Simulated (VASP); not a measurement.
# Zr2S (Immm) in VASP: further runs

The runs below take Zr2S through single point, with PBE.

Program: VASP 6.6.1. These are calculated values, not measurements. Logs are shortened: lines on timing, memory, paths and dates and some standing lists are left out, and cuts for length are marked.

## (1) The cell of the first run

It takes space group Immm (No. 71, orthorhombic). The conventional cell has a = 4.129 Å, b = 4.652 Å, c = 6.224 Å, α = 90.00°, β = 90.00°, γ = 90.00°. Within 3.4 Å of Zr (site symmetry mm2) lie 4 S at 2.59 to 2.79 Å and 6 Zr at 3.10 to 3.13 Å. Within 3.4 Å of S (site symmetry mmm) lie 8 Zr at 2.59 to 2.79 Å.

The cell was generated, and may not be a known phase.

## (2) Single point, PBE

File INCAR:

```
  ALGO = Normal
  EDIFF = 1E-7
  ENCUT = 520
  GGA = PE
  ISIF = 2
  ISMEAR = 0
  LASPH = T
  LCHARG = T
  LELF = T
  LREAL = F
  LVHAR = T
  LWAVE = F
  NBANDS = 22
  NELM = 100
  PREC = Accurate
  SIGMA = 0.1
```

File KPOINTS:

```
k-points
0
Gamma
  6 6 6
```

File POSCAR:

```
Zr2S
1.0
   -2.0642688404      2.3260306544      3.1118023422
    2.0642688404     -2.3260306544      3.1118023422
    2.0642688404      2.3260306544     -3.1118023422
Zr S
2 1
Direct
    0.7512686195      0.7512686195      0.0000000000
    0.2487313805      0.2487313805      0.0000000000
    0.5000000000      0.0000000000      0.5000000000
```

Potentials or basis: VASP PAW PBE potentials, release 64 (Zr_sv, S).

The run is started by

```
cat potpaw_PBE.64/Zr_sv/POTCAR potpaw_PBE.64/S/POTCAR > POTCAR
mpirun -np 1 vasp_std > vasp.out
```

OUTCAR:

```text
EDIFF = 1E-7
   ENCUT = 520
   GGA = PE
   ISIF = 2
   ISMEAR = 0
   LASPH = T
   LREAL = F
   NELM = 100
   PREC = Accurate

 ion  position               nearest neighbor table
   1  0.751  0.751  0.000-   3 2.59   3 2.59   3 2.79   3 2.79   2 3.10   2 3.11   2 3.11   2 3.11
                             2 3.11   2 3.13
   2  0.249  0.249  0.000-   3 2.59   3 2.59   3 2.79   3 2.79   1 3.10   1 3.11   1 3.11   1 3.11
                             1 3.11   1 3.13
   3  0.500  0.000  0.500-   1 2.59   2 2.59   1 2.59   2 2.59   2 2.79   1 2.79   2 2.79   1 2.79

  LATTYP: Found a body centered orthorhombic cell.
 ALAT       =     4.1285376808
 B/A-ratio  =     1.1268060675
 C/A-ratio  =     1.5074598237

  Lattice vectors:

 A1 = (  -2.0642688404,   2.3260306544,   3.1118023422)
 A2 = (   2.0642688404,  -2.3260306544,   3.1118023422)
 A3 = (   2.0642688404,   2.3260306544,  -3.1118023422)

Analysis of symmetry for initial positions (statically):
=====================================================================
 Subroutine PRICEL returns:
 Original cell was already a primitive cell.

 Routine SETGRP: Setting up the symmetry group for a
 body centered orthorhombic supercell.

 Subroutine GETGRP returns: Found  8 space group operations
 (whereof  8 operations were pure point group operations)
 out of a pool of  8 trial point group operations.

The static configuration has the point symmetry D_2h.

Analysis of symmetry for dynamics (positions and initial velocities):
=====================================================================
 Subroutine PRICEL returns:
 Original cell was already a primitive cell.

 Routine SETGRP: Setting up the symmetry group for a
 body centered orthorhombic supercell.

 Subroutine GETGRP returns: Found  8 space group operations
 (whereof  8 operations were pure point group operations)
 out of a pool of  8 trial point group operations.

The dynamic configuration has the point symmetry D_2h.

 Subroutine INISYM returns: Found  8 space group operations
 (whereof  8 operations are pure point group operations),
 and found     1 'primitive' translations

----------------------------------------------------------------------------------------

                                     Primitive cell

  volume of cell :      59.7659

  direct lattice vectors                    reciprocal lattice vectors
    -2.064268840  2.326030654  3.111802342     0.000000000  0.214958474  0.160678586
     2.064268840 -2.326030654  3.111802342     0.242216513  0.000000000  0.160678586
     2.064268840  2.326030654 -3.111802342     0.242216513  0.214958474  0.000000000

  length of vectors
     4.399424766  4.399424766  4.399424766     0.268374279  0.290665524  0.323845619

  position of ions in fractional coordinates (direct lattice)
     0.751268620  0.751268620  0.000000000
     0.248731380  0.248731380  0.000000000
     0.500000000  0.000000000  0.500000000

  ion indices of the primitive-cell ions
   primitive index   ion index
                 1           1
                 2           2
                 3           3

----------------------------------------------------------------------------------------

 KPOINTS: k-points

Automatic generation of k-mesh.
 Grid dimensions read from file:
 generate k-points for:    6    6    6

 Generating k-lattice:

  Cartesian coordinates                     Fractional coordinates (reciprocal lattice)
     0.000000000  0.035826412  0.026779764     0.166666667  0.000000000  0.000000000
     0.040369419  0.000000000  0.026779764     0.000000000  0.166666667  0.000000000
     0.040369419  0.035826412  0.000000000     0.000000000  0.000000000  0.166666667

  Length of vectors
     0.044729046  0.048444254  0.053974270

  Shift w.r.t. Gamma in fractional coordinates (k-lattice)
     0.000000000  0.000000000  0.000000000

 Subroutine IBZKPT returns following result:
 ===========================================

 Found     46 irreducible k-points:

 Following reciprocal coordinates:
            Coordinates               Weight
  0.000000  0.000000  0.000000      1.000000
  0.166667  0.000000 -0.000000      4.000000
  0.333333  0.000000 -0.000000      4.000000
  0.500000  0.000000  0.000000      2.000000
  0.000000  0.166667  0.000000      4.000000
  0.166667  0.166667 -0.000000      8.000000
[... 16 lines left out ...]
 -0.166667  0.166667  0.166667      2.000000
  0.166667  0.333333  0.166667      4.000000
 [... further k-points ...]
   k-points           NKPTS =     46   k-points in BZ     NKDIM =     46   number of bands    NBANDS=     22
   number of dos      NEDOS =    301   number of ions     NIONS =      3
   total plane-waves  NPLWV =  46656
   dimension x,y,z NGX =    36 NGY =   36 NGZ =   36
   dimension x,y,z NGXF=    72 NGYF=   72 NGZF=   72
   ions per type =               2   1
   NGX,Y,Z   is equivalent  to a cutoff of  13.60, 13.60, 13.60 a.u.
   NGXF,Y,Z  is equivalent  to a cutoff of  27.21, 27.21, 27.21 a.u.
 SYSTEM =  unknown system
   PREC   = accura    normal or accurate (medium, high low for compatibility)
   ISTART =      0    job   : 0-new  1-cont  2-samecut
   ICHARG =      2    charge: 1-file 2-atom 10-const
   ISPIN  =      1    spin polarized calculation?
   LNONCOLLINEAR =      F non collinear calculations
   LSORBIT =      F    spin-orbit coupling
   LASPH  =      T    aspherical Exc in radial PAW
   ENCUT  =  520.0 eV  38.22 Ry    6.18 a.u.   8.18  8.18  8.18*2*pi/ulx,y,z
   NELM   =    100;   NELMIN=  2; NELMDL= -5     # of ELM steps
   EDIFF  = 0.1E-06   stopping-criterion for ELM
   LREAL  =      F    real-space projection
   EDIFFG = 0.1E-05   stopping-criterion for IOM
   NSW    =      0    number of steps for IOM
   IBRION =     -1    ionic relax: 0-MD 1-quasi-New 2-CG
   NFREE  =      0    steps in history (QN), initial steepest desc. (CG)
   ISIF   =      2    stress and relaxation
   ISYM   =      2    0-nonsym 1-usesym 2-fastsym
   POTIM  = 0.5000    time-step for ionic-motion
   TEBEG  =    0.0;   TEEND  =   0.0 temperature during run
   PSTRESS=    0.0 pullay stress
   NELECT =      30.0000    total number of electrons
   NUPDOWN=      -1.0000    fix difference up-down
   EMIN   =  10.00;   EMAX   =-10.00  energy-range for DOS
   EFERMI =   0.00;   METHOD = LEGACY
   ISMEAR =     0;   SIGMA  =   0.10  broadening in eV -4-tet -1-fermi 0-gaus
   EFERMI_NEDOS =   21; number of points for ismear=-14 and -15
   IALGO  =     38    algorithm
   IMIX   =      4    mixing-type and parameters
     AMIX     =   0.40;   BMIX     =  1.00
     AMIX_MAG =   1.60;   BMIX_MAG =  1.00
  volume/ion in A,a.u.               =      19.92       134.44
  Fermi-wavevector in a.u.,A,eV,Ry     =   1.301060  2.458647 23.031362  1.692757
  Thomas-Fermi vector in A             =   2.432218
   LORBIT       =      0    0 simple, 1 ext, 2 COOP (PROOUT), +10 PAW based schemes
   GGA     = PE    functional components
   LHFCALC =     F    Hartree Fock is set to
   AEXX    =    0.0000 exact exchange contribution
   IVDW    =     0    specifies the selected vdW correction
   LEPSILON=     F    determine dielectric tensor
   LRPA    =     F    only Hartree local field effects (RPA)
 non-spin polarized calculation
 Gauss-broadening in eV      SIGMA  =   0.10
  energy-cutoff  :      520.00
  volume of cell :       59.77
 maximum number of plane-waves:      1623
 NGX is ok and might be reduce to    36
   NGX = 17   NGY = 17   NGZ = 17

 number of electron      30.0000000 magnetization

 Free energy of the ion-electron system (eV)
  ---------------------------------------------------
  ext. energy  EPLUGINS =         0.00000000
  ---------------------------------------------------
  free energy    TOTEN  =       -23.19368076 eV

  energy without entropy =      -23.18650550  energy(sigma->0) =      -23.19009313

 E-fermi :   9.7945     XC(G=0): -11.1286

 val. band max:        9.7303253907   @ k =  -0.3333  -0.3333   0.1667
 cond. band min:       9.7996463473   @ k =   0.3333   0.0000  -0.0000
 fundamental gap:      0.0693209566
 Fermi energy:         9.7944856280

 k-point     1 :       0.0000    0.0000    0.0000
  band No.  band energies     occupation
      1     -39.3045      2.00000
      2     -39.0968      2.00000
      3     -17.6073      2.00000
      4     -17.5754      2.00000
      5     -17.5296      2.00000
      6     -17.1093      2.00000
[... 14 lines left out ...]
     21      13.4346      0.00000
     22      14.7339      0.00000

 k-point     2 :       0.1667    0.0000   -0.0000
  band No.  band energies     occupation
      1     -39.2903      2.00000
      2     -39.1104      2.00000
      3     -17.5758      2.00000
      4     -17.5484      2.00000
      5     -17.5050      2.00000
      6     -17.1411      2.00000
[... 14 lines left out ...]
     21      13.8693      0.00000
     22      13.9638      0.00000

 k-point     3 :       0.3333    0.0000   -0.0000
  band No.  band energies     occupation
      1     -39.2518      2.00000
      2     -39.1479      2.00000
      3     -17.4976      2.00000
      4     -17.4588      2.00000
      5     -17.4355      2.00000
      6     -17.2255      2.00000
[... 14 lines left out ...]
     21      12.1712      0.00000
     22      14.4139      0.00000

 k-point     4 :       0.5000    0.0000    0.0000
  band No.  band energies     occupation
      1     -39.2007      2.00000
      2     -39.1985      2.00000
      3     -17.4056      2.00000
      4     -17.3498      2.00000
      5     -17.3443      2.00000
      6     -17.3276      2.00000
[... 14 lines left out ...]
     21      12.9512      0.00000
     22      14.3658      0.00000

 k-point     5 :       0.0000    0.1667    0.0000
  band No.  band energies     occupation
      1     -39.2898      2.00000
      2     -39.1100      2.00000
      3     -17.5711      2.00000
      4     -17.5458      2.00000
      5     -17.5188      2.00000
      6     -17.1650      2.00000
[... 14 lines left out ...]
     21      13.7037      0.00000
     22      13.8676      0.00000

 k-point     6 :       0.1667    0.1667   -0.0000
  band No.  band energies     occupation
      1     -39.2687      2.00000
      2     -39.1302      2.00000
      3     -17.6318      2.00000
      4     -17.4473      2.00000
      5     -17.4301      2.00000
      6     -17.2594      2.00000
[... 14 lines left out ...]
     21      13.2612      0.00000
     22      13.8846      0.00000

 k-point     7 :       0.3333    0.1667    0.0000
  band No.  band energies     occupation
      1     -39.2290      2.00000
      2     -39.1690      2.00000
      3     -17.6462      2.00000
      4     -17.4132      2.00000
      5     -17.3707      2.00000
      6     -17.3159      2.00000
[... 324 lines left out ...]
      6     -16.9907      2.00000
[... 14 lines left out ...]
     21      13.8337      0.00000
     22      14.9158      0.00000

 k-point    21 :       0.1667    0.1667    0.1667
  band No.  band energies     occupation
      1     -39.2325      2.00000
      2     -39.1634      2.00000
      3     -17.6980      2.00000
      4     -17.6141      2.00000
      5     -17.4887      2.00000
      6     -17.1865      2.00000
[... 14 lines left out ...]
     21      12.9627      0.00000
     22      13.4361      0.00000

 k-point    22 :       0.3333    0.1667    0.1667
  band No.  band energies     occupation
      1     -39.1990      2.00000
      2     -39.1965      2.00000
      3     -17.7304      2.00000
      4     -17.6763      2.00000
      5     -17.3442      2.00000
      6     -17.3416      2.00000
[... 14 lines left out ...]
     21      13.4600      0.00000
     22      14.4186      0.00000

 k-point    23 :      -0.1667    0.1667    0.1667
  band No.  band energies     occupation
      1     -39.2678      2.00000
      2     -39.1295      2.00000
      3     -17.6260      2.00000
      4     -17.4497      2.00000
      5     -17.4435      2.00000
      6     -17.3147      2.00000
[... 14 lines left out ...]
     21      12.9651      0.00000
     22      13.7269      0.00000

 k-point    24 :       0.1667    0.3333    0.1667
  band No.  band energies     occupation
      1     -39.1986      2.00000
      2     -39.1960      2.00000
      3     -17.7377      2.00000
      4     -17.6820      2.00000
      5     -17.3437      2.00000
      6     -17.3380      2.00000
[... 14 lines left out ...]
     21      13.5659      0.00000
     22      14.4501      0.00000

 [... further k-points ...]
[... 5 lines left out ...]
  --------------------------------------------------------------------------------------
  -------------------------------------------------------------------------------------
  Total       -0.0204821      0.0332105      0.0037659      0.0000000      0.0000000      0.0000000
  in kB       -0.5490735      0.8902924      0.1009538      0.0000000      0.0000000      0.0000000
  external PRESSURE =       0.1473909 kB  Pullay stress =       0.0000000 kB

 VOLUME and BASIS-vectors are now :
 -----------------------------------------------------------------------------
  energy-cutoff  :      520.00
  volume of cell :       59.77
      direct lattice vectors                 reciprocal lattice vectors
    -2.064268840  2.326030654  3.111802342     0.000000000  0.214958474  0.160678586
     2.064268840 -2.326030654  3.111802342     0.242216513  0.000000000  0.160678586
     2.064268840  2.326030654 -3.111802342     0.242216513  0.214958474  0.000000000

 POSITION                                       TOTAL-FORCE (eV/Angst)
 -----------------------------------------------------------------------------------
      0.00000      0.00000      4.67560         0.000000     -0.000000     -0.004105
      0.00000      0.00000      1.54801         0.000000      0.000000      0.004105
      0.00000      2.32603      0.00000        -0.000000     -0.000000      0.000000
 -----------------------------------------------------------------------------------
    total drift:                               -0.000000     -0.000000      0.000000

  FREE ENERGIE OF THE ION-ELECTRON SYSTEM (eV)
  ---------------------------------------------------
  free  energy   TOTEN  =       -23.1936807580 eV

  energy  without entropy=      -23.1865055044  energy(sigma->0) =      -23.19009313
```

Run time: 45 s. Hardware: 1 thread of Intel Xeon Platinum 8488C (Sapphire Rapids), shared host; peak memory 0.22 GiB.

Results:

```
Free energy            : -23.1937 eV
Pressure               : 0.0 GPa
Largest force          : 0.004 eV/Å
Band gap on the k mesh : zero (bands 15 and 16 overlap by 0.44 eV)
```

Forces in eV/Å, atoms in the order of the input:
```
Zr   0.000  0.000 -0.004
Zr   0.000  0.000  0.004
S    0.000  0.000  0.000
```

Stress tensor (GPa, compression positive):
```
-0.05  0.00  0.00
 0.00  0.09  0.00
 0.00  0.00  0.01
```

(Continued in part 2 of 2.)

The gap in the log of VASP goes by the Fermi energy; the results here count the filled bands.